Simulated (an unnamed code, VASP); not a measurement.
**Two plane-wave programs on SnO2**

```
Sn O
1.0
    -4.05235    4.05235    0.00000
     4.05235    4.05235    0.00000
     2.02617   -2.02617   -5.18179
Sn O
4 8
Direct
  0.00000 0.50000 0.00000
  0.50000 0.00000 0.00000
  0.50000 0.25000 0.50000
  0.00000 0.75000 0.50000
  0.29760 0.25000 0.09521
  0.79760 0.75000 0.09521
  0.20240 0.50000 0.40479
  0.70240 0.00000 0.40479
  0.70240 0.25000 0.90479
  0.20240 0.75000 0.90479
  0.29760 0.00000 0.59521
  0.79760 0.50000 0.59521
```

Alike in both runs: task single point; functional PBE; k mesh 4 × 2 × 4; occupations gaussian, width 0.1 eV; no spin polarisation.

|  | VASP | unnamed code |
| --- | --- | --- |
| version | VASP 6.6.1 | unnamed code |
| potentials or method | VASP PAW PBE potentials, release 64 (Sn_d, O) | scalar-relativistic, plane waves, PAW |
| plane-wave cutoff (eV) | 520 | 420 |
| valence electrons in the cell | 104 | 104 |

The unnamed code gave:

```
gap on the k mesh at the Fermi level (eV)                     : 1.32
least direct gap on the mesh (eV)                             : 1.37
pressure (GPa)                                                : 0.0
traceless stress, the component that is largest in VASP (GPa) : -0.05
rms of the force components (eV/Å)                            : 0.003
```

What did VASP give for the same quantities?

gap on the k mesh at the Fermi level (eV): 1.31; least direct gap on the mesh (eV): 1.36; pressure (GPa): 0.5; traceless stress, the component that is largest in VASP (GPa): 0.10; rms of the force components (eV/Å): 0.009.

Atom by atom the forces differ by 0.012 eV/Å (rms over components). The functional is the same, so the differences come from potentials, cutoffs and numerics.

The k mesh is coarse, so the values compare programs but aren't converged.

How long it took:

- unnamed code: 17 s of wall time on 1 thread of an Intel Xeon at 2.5 GHz (Skylake/Cascade Lake), started by `dft run input.yaml --threads 1 --pin off --max-ram 2560MiB --backend cpu --events-out ev --progress --plain --runs-dir out`.

Each time is that of a single run on a shared host, so it is rough. A run may also have computed things that aren't shown. The unnamed code was a development build. These times show the scale of the cost.
